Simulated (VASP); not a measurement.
# Sb (R-3m) in VASP: relaxation of cell and atoms with LDA

Aim: the relaxation of cell and atoms of Sb with LDA.

All numbers are computed with VASP 6.6.1; they aren't measurements. Logs are shortened: lines on timing, memory, paths and dates and some standing lists are left out, and cuts for length are marked.

### Step 1. The cell of the first run

Symmetry: R-3m, No. 166, trigonal system. The conventional cell has a = 4.308 Å, b = 4.308 Å, c = 11.274 Å, α = 90.00°, β = 90.00°, γ = 120.00°. Within 3.8 Å of Sb (site symmetry 3m) lie 6 Sb at 2.91 to 3.35 Å.

### Step 2. Relaxation of cell and atoms, LDA

INCAR reads:

```
ALGO = Normal ; EDIFF = 1E-7
EDIFFG = -0.01 ; ENCUT = 500
GGA_COMPAT = F ; IBRION = 2
ISIF = 3 ; ISMEAR = -1
LASPH = T ; LCHARG = F
LREAL = F ; LWAVE = F
NELM = 120 ; NELMIN = 4
NSW = 80 ; PREC = Accurate
SIGMA = 0.02
```

KPOINTS reads:

```
k-points
0
Gamma
  7 7 7
```

POSCAR reads:

```
Sb
1.0
    2.1542000000      1.2437279500      3.7580000000
   -2.1542000000      1.2437279500      3.7580000000
    0.0000000000     -2.4874559000      3.7580000000
Sb
2
Direct
    0.2334900000      0.2334900000      0.2334900000
    0.7665100000      0.7665100000      0.7665100000
```

Potentials or basis: VASP PAW LDA potentials, release 64 (Sb).

Command:

```console
$ cat potpaw_LDA.64/Sb/POTCAR > POTCAR
$ mpirun -np 1 vasp_std > vasp.out
```

OUTCAR:

```text
EDIFF = 1E-7
   EDIFFG = -0.01
   ENCUT = 500
   IBRION = 2
   ISIF = 3
   ISMEAR = -1
   LASPH = T
   LREAL = F
   NELM = 120
   NELMIN = 4
   NSW = 80
   PREC = Accurate

 ion  position               nearest neighbor table
   1  0.233  0.233  0.233-   2 2.91   2 2.91   2 2.91   2 3.35   2 3.35   2 3.35
   2  0.767  0.767  0.767-   1 2.91   1 2.91   1 2.91   1 3.35   1 3.35   1 3.35

  LATTYP: Found a trigonal (rhomboedric) cell.
 ALAT       =     4.5066618304
 COS(alpha) =     0.5430253623

  Lattice vectors:

 A1 = (   2.1542000000,   1.2437279500,   3.7580000000)
 A2 = (  -2.1542000000,   1.2437279500,   3.7580000000)
 A3 = (   0.0000000000,  -2.4874559000,   3.7580000000)

Analysis of symmetry for initial positions (statically):
=====================================================================
 Subroutine PRICEL returns:
 Original cell was already a primitive cell.

 Routine SETGRP: Setting up the symmetry group for a
 trigonal (rhombohedral) supercell.

 Subroutine GETGRP returns: Found 12 space group operations
 (whereof 12 operations were pure point group operations)
 out of a pool of 12 trial point group operations.

The static configuration has the point symmetry D_3d.

Analysis of symmetry for dynamics (positions and initial velocities):
=====================================================================
 Subroutine PRICEL returns:
 Original cell was already a primitive cell.

 Routine SETGRP: Setting up the symmetry group for a
 trigonal (rhombohedral) supercell.

 Subroutine GETGRP returns: Found 12 space group operations
 (whereof 12 operations were pure point group operations)
 out of a pool of 12 trial point group operations.

The dynamic configuration has the point symmetry D_3d.

 Subroutine INISYM returns: Found 12 space group operations
 (whereof 12 operations are pure point group operations),
 and found     1 'primitive' translations

----------------------------------------------------------------------------------------

                                     Primitive cell

  volume of cell :      60.4115

  direct lattice vectors                    reciprocal lattice vectors
     2.154200000  1.243727950  3.758000000     0.232104726  0.134005726  0.088699663
    -2.154200000  1.243727950  3.758000000    -0.232104726  0.134005726  0.088699663
     0.000000000 -2.487455900  3.758000000     0.000000000 -0.268011452  0.088699663

  length of vectors
     4.506661830  4.506661830  4.506661830     0.282307932  0.282307932  0.282307932

  position of ions in fractional coordinates (direct lattice)
     0.233490000  0.233490000  0.233490000
     0.766510000  0.766510000  0.766510000

  ion indices of the primitive-cell ions
   primitive index   ion index
                 1           1
                 2           2

----------------------------------------------------------------------------------------

 KPOINTS: k-points

Automatic generation of k-mesh.
 Grid dimensions read from file:
 generate k-points for:    7    7    7

 Generating k-lattice:

  Cartesian coordinates                     Fractional coordinates (reciprocal lattice)
     0.033157818  0.019143675  0.012671380     0.142857143 -0.000000000  0.000000000
    -0.033157818  0.019143675  0.012671380    -0.000000000  0.142857143  0.000000000
     0.000000000 -0.038287350  0.012671380     0.000000000  0.000000000  0.142857143

  Length of vectors
     0.040329705  0.040329705  0.040329705

  Shift w.r.t. Gamma in fractional coordinates (k-lattice)
     0.000000000  0.000000000  0.000000000

 Subroutine IBZKPT returns following result:
 ===========================================

 Found     44 irreducible k-points:

 Following reciprocal coordinates:
            Coordinates               Weight
  0.000000  0.000000  0.000000      1.000000
  0.142857  0.000000 -0.000000      6.000000
  0.285714  0.000000  0.000000      6.000000
  0.428571  0.000000  0.000000      6.000000
  0.142857  0.142857 -0.000000      6.000000
  0.285714  0.142857  0.000000     12.000000
[... 16 lines left out ...]
  0.285714  0.285714  0.142857      6.000000
  0.428571  0.285714  0.142857     12.000000
 [... further k-points ...]
   k-points           NKPTS =     44   k-points in BZ     NKDIM =     44   number of bands    NBANDS=      9
   number of dos      NEDOS =    301   number of ions     NIONS =      2
   total plane-waves  NPLWV =  46656
   dimension x,y,z NGX =    36 NGY =   36 NGZ =   36
   dimension x,y,z NGXF=    72 NGYF=   72 NGZF=   72
   ions per type =               2
   NGX,Y,Z   is equivalent  to a cutoff of  13.28, 13.28, 13.28 a.u.
   NGXF,Y,Z  is equivalent  to a cutoff of  26.56, 26.56, 26.56 a.u.
 SYSTEM =  unknown system
   PREC   = accura    normal or accurate (medium, high low for compatibility)
   ISTART =      0    job   : 0-new  1-cont  2-samecut
   ICHARG =      2    charge: 1-file 2-atom 10-const
   ISPIN  =      1    spin polarized calculation?
   LNONCOLLINEAR =      F non collinear calculations
   LSORBIT =      F    spin-orbit coupling
   LASPH  =      T    aspherical Exc in radial PAW
   ENCUT  =  500.0 eV  36.75 Ry    6.06 a.u.   8.22  8.22  8.22*2*pi/ulx,y,z
   NELM   =    120;   NELMIN=  4; NELMDL= -5     # of ELM steps
   EDIFF  = 0.1E-06   stopping-criterion for ELM
   LREAL  =      F    real-space projection
   EDIFFG = -.1E-01   stopping-criterion for IOM
   NSW    =     80    number of steps for IOM
   IBRION =      2    ionic relax: 0-MD 1-quasi-New 2-CG
   NFREE  =      1    steps in history (QN), initial steepest desc. (CG)
   ISIF   =      3    stress and relaxation
   ISYM   =      2    0-nonsym 1-usesym 2-fastsym
   POTIM  = 0.5000    time-step for ionic-motion
   TEBEG  =    0.0;   TEEND  =   0.0 temperature during run
   PSTRESS=    0.0 pullay stress
   NELECT =      10.0000    total number of electrons
   NUPDOWN=      -1.0000    fix difference up-down
   EMIN   =  10.00;   EMAX   =-10.00  energy-range for DOS
   EFERMI =   0.00;   METHOD = LEGACY
   ISMEAR =    -1;   SIGMA  =   0.02  broadening in eV -4-tet -1-fermi 0-gaus
   EFERMI_NEDOS =   21; number of points for ismear=-14 and -15
   IALGO  =     38    algorithm
   IMIX   =      4    mixing-type and parameters
     AMIX     =   0.40;   BMIX     =  1.00
     AMIX_MAG =   1.60;   BMIX_MAG =  1.00
  volume/ion in A,a.u.               =      30.21       203.84
  Fermi-wavevector in a.u.,A,eV,Ry     =   0.898880  1.698637 10.993305  0.807985
  Thomas-Fermi vector in A             =   2.021644
   LORBIT       =      0    0 simple, 1 ext, 2 COOP (PROOUT), +10 PAW based schemes
   GGA     = CA    functional components
   LHFCALC =     F    Hartree Fock is set to
   AEXX    =    0.0000 exact exchange contribution
   IVDW    =     0    specifies the selected vdW correction
   LEPSILON=     F    determine dielectric tensor
   LRPA    =     F    only Hartree local field effects (RPA)
 conjugate gradient relaxation of ions
 non-spin polarized calculation
  energy-cutoff  :      500.00
  volume of cell :       60.41
 maximum number of plane-waves:      1544
 NGX is ok and might be reduce to    36

--------------------------------------- Ionic step        1  -------------------------------------------

 number of electron      10.0000000 magnetization

 Free energy of the ion-electron system (eV)
  ---------------------------------------------------
  ext. energy  EPLUGINS =         0.00000000
  ---------------------------------------------------
  free energy    TOTEN  =        -9.63837452 eV

  energy without entropy =       -9.63837177  energy(sigma->0) =       -9.63837314

------------------------ aborting loop because EDIFF is reached ----------------------------------------

  FORCE on cell =-STRESS in cart. coord.  units (eV):
  Direction    XX          YY          ZZ          XY          YZ          ZX
  --------------------------------------------------------------------------------------
  -------------------------------------------------------------------------------------
  Total       -0.2528333     -0.2528333     -0.5093632      0.0000000     -0.0000000      0.0000000
  in kB       -6.7054110     -6.7054110    -13.5088605      0.0000000     -0.0000000      0.0000000
  external PRESSURE =      -8.9732275 kB  Pullay stress =       0.0000000 kB
[... 237 lines left out ...]
  energy  without entropy=       -9.6476455527  energy(sigma->0) =       -9.64764760

--------------------------------------- Ionic step        8  -------------------------------------------

 number of electron      10.0000000 magnetization

 Free energy of the ion-electron system (eV)
  ---------------------------------------------------
  ext. energy  EPLUGINS =         0.00000000
  ---------------------------------------------------
  free energy    TOTEN  =        -9.64769470 eV

  energy without entropy =       -9.64769008  energy(sigma->0) =       -9.64769239

 E-fermi :   7.3637     XC(G=0):  -9.8442

 val. band max:        7.2046238894   @ k =   0.2857   0.1429   0.1429
 cond. band min:       7.5295542064   @ k =   0.4286   0.0000   0.0000
 fundamental gap:      0.3249303170
 Fermi energy:         7.3636887285

 k-point     1 :       0.0000    0.0000    0.0000
  band No.  band energies     occupation
      1      -5.4154      2.00000
      2       2.7511      2.00000
      3       5.4969      2.00000
      4       5.5961      2.00000
      5       5.5961      2.00000
      6       9.7792      0.00000
      7      10.2793      0.00000
      8      10.2793      0.00000
      9      12.3861      0.00000
[... 265 lines left out ...]
 k-point    24 :       0.4286    0.2857    0.1429
  band No.  band energies     occupation
      1      -4.0569      2.00000
      2      -0.2888      2.00000
      3       3.5317      2.00000
      4       4.5608      2.00000
      5       6.0808      2.00000
      6       8.9061      0.00000
      7      10.1737      0.00000
      8      10.8729      0.00000
      9      12.1714      0.00000

 [... further k-points ...]

------------------------ aborting loop because EDIFF is reached ----------------------------------------

  FORCE on cell =-STRESS in cart. coord.  units (eV):
  Direction    XX          YY          ZZ          XY          YZ          ZX
  --------------------------------------------------------------------------------------
  -------------------------------------------------------------------------------------
  Total       -0.0028208     -0.0028208      0.0013926      0.0000000     -0.0000000      0.0000000
  in kB       -0.0769514     -0.0769514      0.0379895      0.0000000     -0.0000000      0.0000000
  external PRESSURE =      -0.0386377 kB  Pullay stress =       0.0000000 kB
[... 17 lines left out ...]
  FREE ENERGIE OF THE ION-ELECTRON SYSTEM (eV)
  ---------------------------------------------------
  free  energy   TOTEN  =        -9.6476946988 eV

  energy  without entropy=       -9.6476900809  energy(sigma->0) =       -9.64769239

 reached required accuracy - stopping structural energy minimisation
```

It took 73 s on 1 thread of Intel Xeon 8481C, shared host; peak memory 0.18 GiB.

What came out:

```
Free energy                           : -9.6477 eV
Relaxed volume                        : 29.37 Å³/atom
Relaxed cell                          : a = 4.421 Å, b = 4.421 Å, c = 4.421 Å, α = 58.30°, β = 58.30°, γ = 58.30°
Space group after relaxing (to 0.1 Å) : R-3m (No. 166)
Energy gained by relaxing             : 4.7 meV/atom
Ionic steps                           : 8
Pressure after relaxing               : 0.0 GPa
```

The path:
```csv
step,energy change (eV),largest force (eV/Å),pressure (GPa),volume (Å³)
1,0.0000,0.0753,-0.90,60.41
2,-0.0041,0.1719,0.47,58.94
3,-0.0042,0.1570,0.25,59.17
4,-0.0074,0.0955,0.17,58.96
5,-0.0093,0.0100,0.10,58.64
6,-0.0093,0.0073,0.10,58.63
7,-0.0093,0.0076,-0.12,58.85
8,-0.0093,0.0004,0.00,58.73
```

Final structure:
```
Sb
1.0
     2.15365    1.24341    3.65534
    -2.15365    1.24341    3.65534
     0.00000   -2.48683    3.65534
Sb
2
Direct
  0.23579 0.23579 0.23579
  0.76421 0.76421 0.76421
```

Caveat: spin-orbit coupling is left out, which moves the levels of the heavy elements.
